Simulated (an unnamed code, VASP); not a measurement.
# Two plane-wave programs on Al3N2

```
CELL_PARAMETERS angstrom
1.45629 0.84079 6.82542
-1.45629 0.84079 6.82542
0.00000 -1.68158 6.82542
ATOMIC_POSITIONS crystal
Al 0.00000 0.00000 0.00000
Al 0.21793 0.21793 0.21793
Al 0.78207 0.78207 0.78207
N 0.39051 0.39051 0.39051
N 0.60949 0.60949 0.60949
```

Alike in both runs: functional PBE; k mesh 12 × 12 × 12; occupations gaussian, width 0.1 eV; no spin polarisation.

The unnamed code relaxed the structure, and its values are those at the end. VASP's run is a single point on that final structure, the one shown.

|  | VASP | unnamed code |
| --- | --- | --- |
| version | VASP 6.6.1 | unnamed code |
| potentials or method | VASP PAW PBE potentials, release 64 (Al, N) | scalar-relativistic, plane waves, PAW |
| plane-wave cutoff (eV) | 520 | 420 |
| valence electrons in the cell | 19 | 19 |

VASP gave:

| Quantity | Value |
| --- | --- |
| gap on the k mesh at the Fermi level (eV) | none |
| pressure (GPa) | -0.2 |
| rms of the force components (eV/Å) | 0.005 |

Task: Which values does the unnamed code return?

Result: gap on the k mesh at the Fermi level (eV): none; pressure (GPa): 0.0; rms of the force components (eV/Å): 0.001.

A gap of «none» marks a metal or a gap that the smearing closes.

Cost of the runs:

|  | unnamed code | VASP |
| --- | --- | --- |
| wall time | 19 s | not given |
| run on | 1 thread | 1 core |
| processor | Intel Xeon 6975P-C (Granite Rapids) | Intel Xeon 8259CL |
| launch command | `dft run input.yaml --threads 1 --pin off --max-ram 2560MiB --backend cpu --events-out ev --progress --plain --runs-dir out` | `mpirun -np 1 vasp_std > vasp.out` |

Each time is that of a single run on a host shared with other jobs, which can slow it. The unnamed code's time covers its whole relaxation, of 4 steps. The unnamed code was a development build.
